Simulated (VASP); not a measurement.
# PtF2 (Pn-3m) in VASP: relaxation of cell and atoms with PBE

Aim: the relaxation of cell and atoms of PtF2 with PBE.

All numbers are computed with VASP 6.6.1; they aren't measurements. Logs are shortened: lines on timing, memory, paths and dates and some standing lists are left out, and cuts for length are marked.

**1. The cell of the first run**

It takes space group Pn-3m (No. 224, cubic). The conventional cell has a = 4.480 Å, b = 4.480 Å, c = 4.480 Å, α = 90.00°, β = 90.00°, γ = 90.00°. Pt (site symmetry -43m) has 4 F at 1.94 Å within 2.6 Å. F (site symmetry -3m) has 2 Pt at 1.94 Å within 2.6 Å.

The cell was generated, and may not be a known phase.

**2. Relaxation of cell and atoms, PBE**

Input file INCAR:

```
  PREC = Accurate
  ENCUT = 600
  EDIFF = 1E-7
  ISMEAR = 0
  SIGMA = 0.15
  LREAL = F
  LASPH = T
  NELM = 120
  ALGO = Normal
  ISIF = 3
  LWAVE = F
  LCHARG = F
  GGA = PE
  IBRION = 2
  NSW = 36
  EDIFFG = -0.08
  GGA_COMPAT = F
  NELMIN = 4
```

Input file KPOINTS:

```
regular mesh
0
Gamma
  3 3 3
```

Input file POSCAR:

```
PtF2
1.0
    4.4801372200      0.0000000000      0.0000000000
    0.0000000000      4.4801372200      0.0000000000
    0.0000000000      0.0000000000      4.4801372200
Pt F
2 4
Direct
    0.0000000000      0.0000000000      0.0000000000
    0.5000000000      0.5000000000      0.5000000000
    0.2500000000      0.2500000000      0.2500000000
    0.7500000000      0.7500000000      0.2500000000
    0.7500000000      0.2500000000      0.7500000000
    0.2500000000      0.7500000000      0.7500000000
```

Potentials or basis: VASP PAW PBE potentials, release 64 (Pt, F).

Command:

```console
$ cat potpaw_PBE.64/Pt/POTCAR potpaw_PBE.64/F/POTCAR > POTCAR
$ mpirun -np 1 vasp_std > vasp.out
```

OUTCAR:

```text
PREC = Accurate
   ENCUT = 600
   EDIFF = 1E-7
   ISMEAR = 0
   LREAL = F
   LASPH = T
   NELM = 120
   ISIF = 3
   GGA = PE
   IBRION = 2
   NSW = 36
   EDIFFG = -0.08
   NELMIN = 4

 ion  position               nearest neighbor table
   1  0.000  0.000  0.000-   3 1.94   4 1.94   5 1.94   6 1.94
   2  0.500  0.500  0.500-   3 1.94   4 1.94   5 1.94   6 1.94
   3  0.250  0.250  0.250-   1 1.94   2 1.94
   4  0.750  0.750  0.250-   1 1.94   2 1.94
   5  0.750  0.250  0.750-   1 1.94   2 1.94
   6  0.250  0.750  0.750-   1 1.94   2 1.94

  LATTYP: Found a simple cubic cell.
 ALAT       =     4.4801372200

  Lattice vectors:

 A1 = (   4.4801372200,   0.0000000000,   0.0000000000)
 A2 = (   0.0000000000,   4.4801372200,   0.0000000000)
 A3 = (   0.0000000000,   0.0000000000,   4.4801372200)

Analysis of symmetry for initial positions (statically):
=====================================================================
 Subroutine PRICEL returns:
 Original cell was already a primitive cell.

 Routine SETGRP: Setting up the symmetry group for a
 simple cubic supercell.

 Subroutine GETGRP returns: Found 48 space group operations
 (whereof 24 operations were pure point group operations)
 out of a pool of 48 trial point group operations.

The static configuration has the point symmetry T_d .
 The point group associated with its full space group is O_h .

Analysis of symmetry for dynamics (positions and initial velocities):
=====================================================================
 Subroutine PRICEL returns:
 Original cell was already a primitive cell.

 Routine SETGRP: Setting up the symmetry group for a
 simple cubic supercell.

 Subroutine GETGRP returns: Found 48 space group operations
 (whereof 24 operations were pure point group operations)
 out of a pool of 48 trial point group operations.

The dynamic configuration has the point symmetry T_d .
 The point group associated with its full space group is O_h .

 Subroutine INISYM returns: Found 48 space group operations
 (whereof 24 operations are pure point group operations),
 and found     1 'primitive' translations

----------------------------------------------------------------------------------------

                                     Primitive cell

  volume of cell :      89.9237

  direct lattice vectors                    reciprocal lattice vectors
     4.480137220  0.000000000  0.000000000     0.223207449  0.000000000  0.000000000
     0.000000000  4.480137220  0.000000000     0.000000000  0.223207449  0.000000000
     0.000000000  0.000000000  4.480137220     0.000000000  0.000000000  0.223207449

  length of vectors
     4.480137220  4.480137220  4.480137220     0.223207449  0.223207449  0.223207449

  position of ions in fractional coordinates (direct lattice)
     0.000000000  0.000000000  0.000000000
     0.500000000  0.500000000  0.500000000
     0.250000000  0.250000000  0.250000000
     0.750000000  0.750000000  0.250000000
     0.750000000  0.250000000  0.750000000
     0.250000000  0.750000000  0.750000000

  ion indices of the primitive-cell ions
   primitive index   ion index
                 1           1
                 2           2
                 3           3
                 4           4
                 5           5
                 6           6

----------------------------------------------------------------------------------------

 KPOINTS: regular mesh

Automatic generation of k-mesh.
 Grid dimensions read from file:
 generate k-points for:    3    3    3

 Generating k-lattice:

  Cartesian coordinates                     Fractional coordinates (reciprocal lattice)
     0.074402483  0.000000000  0.000000000     0.333333333  0.000000000  0.000000000
     0.000000000  0.074402483  0.000000000     0.000000000  0.333333333  0.000000000
     0.000000000  0.000000000  0.074402483     0.000000000  0.000000000  0.333333333

  Length of vectors
     0.074402483  0.074402483  0.074402483

  Shift w.r.t. Gamma in fractional coordinates (k-lattice)
     0.000000000  0.000000000  0.000000000

 Subroutine IBZKPT returns following result:
 ===========================================

 Found      4 irreducible k-points:

 Following reciprocal coordinates:
            Coordinates               Weight
  0.000000  0.000000  0.000000      1.000000
  0.333333  0.000000  0.000000      6.000000
  0.333333  0.333333  0.000000     12.000000
  0.333333  0.333333  0.333333      8.000000
   k-points           NKPTS =      4   k-points in BZ     NKDIM =      4   number of bands    NBANDS=     28
   number of dos      NEDOS =    301   number of ions     NIONS =      6
   total plane-waves  NPLWV =  46656
   dimension x,y,z NGX =    36 NGY =   36 NGZ =   36
   dimension x,y,z NGXF=    72 NGYF=   72 NGZF=   72
   ions per type =               2   4
   NGX,Y,Z   is equivalent  to a cutoff of  13.36, 13.36, 13.36 a.u.
   NGXF,Y,Z  is equivalent  to a cutoff of  26.72, 26.72, 26.72 a.u.
 SYSTEM =  unknown system
   PREC   = accura    normal or accurate (medium, high low for compatibility)
   ISTART =      0    job   : 0-new  1-cont  2-samecut
   ICHARG =      2    charge: 1-file 2-atom 10-const
   ISPIN  =      1    spin polarized calculation?
   LNONCOLLINEAR =      F non collinear calculations
   LSORBIT =      F    spin-orbit coupling
   LASPH  =      T    aspherical Exc in radial PAW
   ENCUT  =  600.0 eV  44.10 Ry    6.64 a.u.   8.95  8.95  8.95*2*pi/ulx,y,z
   NELM   =    120;   NELMIN=  4; NELMDL= -5     # of ELM steps
   EDIFF  = 0.1E-06   stopping-criterion for ELM
   LREAL  =      F    real-space projection
   EDIFFG = -.8E-01   stopping-criterion for IOM
   NSW    =     36    number of steps for IOM
   IBRION =      2    ionic relax: 0-MD 1-quasi-New 2-CG
   NFREE  =      1    steps in history (QN), initial steepest desc. (CG)
   ISIF   =      3    stress and relaxation
   ISYM   =      2    0-nonsym 1-usesym 2-fastsym
   POTIM  = 0.5000    time-step for ionic-motion
   TEBEG  =    0.0;   TEEND  =   0.0 temperature during run
   PSTRESS=    0.0 pullay stress
   NELECT =      48.0000    total number of electrons
   NUPDOWN=      -1.0000    fix difference up-down
   EMIN   =  10.00;   EMAX   =-10.00  energy-range for DOS
   EFERMI =   0.00;   METHOD = LEGACY
   ISMEAR =     0;   SIGMA  =   0.15  broadening in eV -4-tet -1-fermi 0-gaus
   EFERMI_NEDOS =   21; number of points for ismear=-14 and -15
   IALGO  =     38    algorithm
   IMIX   =      4    mixing-type and parameters
     AMIX     =   0.40;   BMIX     =  1.00
     AMIX_MAG =   1.60;   BMIX_MAG =  1.00
  volume/ion in A,a.u.               =      14.99       101.14
  Fermi-wavevector in a.u.,A,eV,Ry     =   1.327998  2.509551 23.994927  1.763577
  Thomas-Fermi vector in A             =   2.457268
   LORBIT       =      0    0 simple, 1 ext, 2 COOP (PROOUT), +10 PAW based schemes
   GGA     = PE    functional components
   LHFCALC =     F    Hartree Fock is set to
   AEXX    =    0.0000 exact exchange contribution
   IVDW    =     0    specifies the selected vdW correction
   LEPSILON=     F    determine dielectric tensor
   LRPA    =     F    only Hartree local field effects (RPA)
 conjugate gradient relaxation of ions
 non-spin polarized calculation
 Gauss-broadening in eV      SIGMA  =   0.15
  energy-cutoff  :      600.00
  volume of cell :       89.92
 maximum number of plane-waves:      3013
 NGX is ok and might be reduce to    36
   NGX = 17   NGY = 17   NGZ = 17

--------------------------------------- Ionic step        1  -------------------------------------------

 number of electron      48.0000018 magnetization

 Free energy of the ion-electron system (eV)
  ---------------------------------------------------
  ext. energy  EPLUGINS =         0.00000000
  ---------------------------------------------------
  free energy    TOTEN  =       -19.42379659 eV

  energy without entropy =      -19.34808311  energy(sigma->0) =      -19.38593985

------------------------ aborting loop because EDIFF is reached ----------------------------------------

  FORCE on cell =-STRESS in cart. coord.  units (eV):
  Direction    XX          YY          ZZ          XY          YZ          ZX
  --------------------------------------------------------------------------------------
  -------------------------------------------------------------------------------------
  Total       17.3948009     17.3948009     17.3948009     -0.0000000      0.0000000     -0.0000000
  in kB      309.9246334    309.9246334    309.9246334     -0.0000000      0.0000000     -0.0000000
  external PRESSURE =     309.9246334 kB  Pullay stress =       0.0000000 kB
[... 25 lines left out ...]
  energy  without entropy=      -19.3480831102  energy(sigma->0) =      -19.38593985

--------------------------------------- Ionic step        2  -------------------------------------------

 number of electron      48.0000104 magnetization

 E-fermi :  -0.6548     XC(G=0):  -7.8519

 val. band max:       -0.7714282669   @ k =   0.3333   0.0000   0.0000
 cond. band min:      -0.5356621370   @ k =   0.3333   0.3333   0.0000
 fundamental gap:      0.2357661299
 Fermi energy:        -0.6547970688

 k-point     1 :       0.0000    0.0000    0.0000
  band No.  band energies     occupation
      1     -23.0113      2.00000
      2     -22.8914      2.00000
      3     -22.8914      2.00000
      4     -22.8914      2.00000
      5      -6.6293      2.00000
      6      -6.2604      2.00000
[... 150 lines left out ...]
  energy  without entropy=      -20.8118341906  energy(sigma->0) =      -20.84039578

--------------------------------------- Ionic step        3  -------------------------------------------

 number of electron      47.9999936 magnetization

 Free energy of the ion-electron system (eV)
  ---------------------------------------------------
  ext. energy  EPLUGINS =         0.00000000
  ---------------------------------------------------
  free energy    TOTEN  =       -21.37398181 eV

  energy without entropy =      -21.31124718  energy(sigma->0) =      -21.34261450

 E-fermi :   0.8273     XC(G=0):  -8.5217

 val. band max:        0.7474464791   @ k =   0.3333   0.0000   0.0000
 cond. band min:       0.9317280441   @ k =   0.3333   0.3333   0.0000
 fundamental gap:      0.1842815650
 Fermi energy:         0.8273112388

 k-point     1 :       0.0000    0.0000    0.0000
  band No.  band energies     occupation
      1     -22.5759      2.00000
      2     -22.3873      2.00000
      3     -22.3873      2.00000
      4     -22.3873      2.00000
      5      -6.3281      2.00000
      6      -5.9668      2.00000
[... 146 lines left out ...]
  FREE ENERGIE OF THE ION-ELECTRON SYSTEM (eV)
  ---------------------------------------------------
  free  energy   TOTEN  =       -21.3739818147 eV

  energy  without entropy=      -21.3112471822  energy(sigma->0) =      -21.34261450

 reached required accuracy - stopping structural energy minimisation
```

Run time: 42 s. Hardware: 1 thread of Intel Xeon (Emerald Rapids), shared host; peak memory 0.21 GiB.

Results:

```
Free energy                           : -21.3740 eV
Relaxed volume                        : 19.15 Å³/atom
Relaxed cell                          : a = 4.862 Å, b = 4.862 Å, c = 4.862 Å, α = 90.00°, β = 90.00°, γ = 90.00°
Space group after relaxing (to 0.1 Å) : Pn-3m (No. 224)
Energy gained by relaxing             : 325.0 meV/atom
Ionic steps                           : 3
Pressure after relaxing               : 0.2 GPa
Band gap on the k mesh                : zero (bands 24 and 25 overlap by 0.08 eV)
```

Step by step:
```
step  energy change (eV)  largest force (eV/Å)  pressure (GPa)  volume (Å³)
   1              0.0000                0.0000           30.99        89.92
   2             -1.4452                0.0000           -8.10       133.18
   3             -1.9502                0.0000            0.21       114.93
```

Final structure:
```xyz
6
Lattice="4.8619 0.0000 0.0000 0.0000 4.8619 0.0000 0.0000 0.0000 4.8619" Properties=species:S:1:pos:R:3 pbc="T T T"
Pt    0.0000    0.0000    0.0000
Pt    2.4309    2.4309    2.4309
F     1.2155    1.2155    1.2155
F     3.6464    3.6464    1.2155
F     3.6464    1.2155    3.6464
F     1.2155    3.6464    3.6464
```

Levels at points of the mesh, in eV from the Fermi level:
```csv
k point,band 22,band 23,band 24,band 25,band 26,band 27
"(0.00, 0.00, 0.00)",-0.48,-0.48,0.19,0.65,0.65,0.65
```

Caveat: the k points lie up to 0.43 Å⁻¹ apart in the final cell; the volume moved by over 15 % at a fixed basis, so the end points are rough; spin-orbit coupling is left out, which moves the levels of the heavy elements.

The gap in the log of VASP goes by the Fermi energy; the results here count the filled bands.